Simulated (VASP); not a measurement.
**Ni: relaxation of cell and atoms with LDA**

The system is Ni.

```
CELL_PARAMETERS angstrom
-1.35879 1.35879 1.35879
1.35879 -1.35879 1.35879
1.35879 1.35879 -1.35879
ATOMIC_POSITIONS crystal
Ni 0.00000 0.00000 0.00000
```

This isn't the form of Ni at room conditions, which is fcc.

```
Program                : VASP 6.6.1
Task                   : relaxation of cell and atoms
Functional             : LDA
Potentials or basis    : VASP PAW LDA potentials, release 64 (Ni)
Cutoff                 : 600 eV
k mesh                 : 16 × 16 × 16
Occupations            : gaussian, width 0.1 eV
Spin                   : no spin polarisation
Dipole correction      : no
Further INCAR settings : ALGO = Normal; EDIFF = 1e-07; IBRION = 2; EDIFFG = -0.002; NSW = 100; ISIF = 3
```

- Pressure after relaxing: 0.0 GPa
- Band gap on the k mesh: zero (bands 5 and 6 overlap by 1.12 eV)

Final structure:
```
Ni
1.0
    -1.35879    1.35879    1.35879
     1.35879   -1.35879    1.35879
     1.35879    1.35879   -1.35879
Ni
1
Direct
  0.00000 0.00000 0.00000
```

Levels at points of the mesh, in eV from the Fermi level:
```
           k point  band 1  band 2  band 3  band 4  band 5  band 6  band 7  band 8  band 9
(0.00, 0.00, 0.00)   -9.37   -2.15   -2.15   -2.15   -0.61   -0.61   27.39   27.39   27.39
(0.50, 0.00, 0.00)   -4.85   -3.22   -0.67   -0.43    0.26    0.45    7.36   19.91   21.25
(0.50, 0.50, 0.50)   -4.44   -4.44    0.19    0.19    0.19   10.33   10.33   10.33   16.74
```

Wall time 10 s on 1 thread of Intel Xeon 8481C (shared host), peak memory 0.13 GiB.

Caveat: the run has no spin polarisation. Spin polarisation is off, so any magnetic state and its effect on volume and gap are missing.
